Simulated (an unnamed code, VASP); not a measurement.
MgReSe3: VASP beside the unnamed code

```
Mg Re Se
1.0
     4.95016    0.00000    0.00000
     0.00000    4.95016    0.00000
     0.00000    0.00000    4.95016
Mg Re Se
1 1 3
Direct
  0.50000 0.50000 0.50000
  0.00000 0.00000 0.00000
  0.00000 0.50000 0.50000
  0.50000 0.00000 0.50000
  0.50000 0.50000 0.00000
```

Alike in both runs: functional PBE; k mesh 8 × 8 × 8; occupations gaussian, width 0.1 eV; collinear spin.

The unnamed code relaxed the structure, and its values are those at the end. VASP's run is a single point on that final structure, the one shown.

|  | VASP | unnamed code |
| --- | --- | --- |
| version | VASP 6.6.1 | unnamed code |
| potentials or method | VASP PAW PBE potentials, release 64 (Mg, Re, Se) | scalar-relativistic, plane waves, PAW |
| plane-wave cutoff (eV) | 520 | 420 |
| valence electrons in the cell | 27 | 73 |

```csv
,VASP,unnamed code,unnamed code less VASP
gap on the k mesh at the Fermi level (eV),none,none,-
pressure (GPa),-0.1,0.0,+0.03
net moment per atom (μB),0.64,0.64,0.000
size of the moment on the site where the two differ most (μB),3.83,4.02,+0.198
```

Site moments also hang on the region over which each program counts them. A gap of «none» marks a metal or a gap that the smearing closes. VASP's potentials hold 27 valence electrons a cell and the unnamed code's 73, so a difference there can come from the potentials and not from the codes.

Spin-orbit coupling is off throughout.

Run times:

- unnamed code: 66 s of wall time on 1 thread of an Arm Neoverse V2, started by `dft run input.yaml --threads 1 --pin off --max-ram 2560MiB --backend cpu --events-out ev --progress --plain --runs-dir out`.

Each time is that of a single run on a host shared with other jobs, which can slow it. The unnamed code's time covers its whole relaxation, of 2 steps. The unnamed code was a development build.
